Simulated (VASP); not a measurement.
Write the native input for VASP 6.6.1 that does the following.

* Task: single point
* Functional: PBE
* Potentials or basis: VASP PAW PBE potentials, release 64 (Li_sv, Be)
* Cutoff: 520 eV
* k mesh: 16 × 16 × 16
* Occupations: fermi-dirac, width 0.1 eV
* Spin: no spin polarisation
* Dipole correction: no
* Further INCAR settings: ALGO = Normal; EDIFF = 1e-07; NBANDS = 10

The structure of LiBe lies in POSCAR:

```
LiBe
1.0
    2.8155166267      0.0000000000      0.0000000000
    0.0000000000      2.8155166267      0.0000000000
    0.0000000000      0.0000000000      2.8155166267
Li Be
1 1
Direct
    0.0000000000      0.0000000000      0.0000000000
    0.5000000000      0.5000000000      0.5000000000
```

These files were run (other wordings do the same):

INCAR

```
PREC = Accurate
ENCUT = 520
EDIFF = 1E-7
ISMEAR = -1
SIGMA = 0.1
LREAL = False
LASPH = True
NELM = 100
ALGO = Normal
ISIF = 2
LWAVE = False
LCHARG = False
GGA = PE
NBANDS = 10
```

KPOINTS

```
Automatic mesh
0
Gamma
  16 16 16
```

Potentials or basis: VASP PAW PBE potentials, release 64 (Li_sv, Be).

Launch:

```sh
$ cat potpaw_PBE.64/Li_sv/POTCAR potpaw_PBE.64/Be/POTCAR > POTCAR
$ mpirun -np 1 vasp_std > vasp.out
```

Results of the run:

* Band gap on the k mesh: zero (an odd number of electrons rules out a gap without spin polarisation)

Wall time 12 s on 1 thread of Intel Xeon 8481C, on a shared host, peak memory 0.16 GiB.
